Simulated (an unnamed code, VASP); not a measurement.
## ZnS in VASP and in the unnamed code

```xyz
2
Lattice="0.0000 2.6485 2.6485 2.6485 0.0000 2.6485 2.6485 2.6485 0.0000" Properties=species:S:1:pos:R:3 pbc="T T T"
Zn    3.9727    3.9727    3.9727
S     0.0000    0.0000    0.0000
```

Alike in both runs: functional LDA; k mesh 16 × 16 × 16; occupations fermi-dirac, width 0.05 eV; no spin polarisation.

The unnamed code relaxed the structure, and its values are those at the end. VASP's run is a single point on that final structure, the one shown.

|  | VASP | unnamed code |
| --- | --- | --- |
| version | VASP 6.6.1 | unnamed code |
| potentials or method | VASP PAW LDA potentials, release 64 (Zn, S) | PAW with the unnamed code's default frozen-core files, scalar-relativistic |
| plane-wave cutoff (eV) | 520 | 420 |
| valence electrons in the cell | 18 | 18 |

|  | VASP | unnamed code | unnamed code less VASP |
| --- | --- | --- | --- |
| pressure (GPa) | 0.2 | 0.0 | -0.23 |

LDA's correlation is that of Perdew and Zunger in VASP and of Perdew and Wang (1992) in the unnamed code.

Run times:

- unnamed code: 55 s of wall time on 1 thread of an Arm Neoverse N1, started by `dft run input.yaml --threads 1 --pin off --max-ram 1228MiB --backend cpu --events-out ev --progress --plain --runs-dir out`.

Each run was timed once on a shared host, so it is rough. The unnamed code's time covers its whole relaxation, of 5 steps. The unnamed code was a development build.
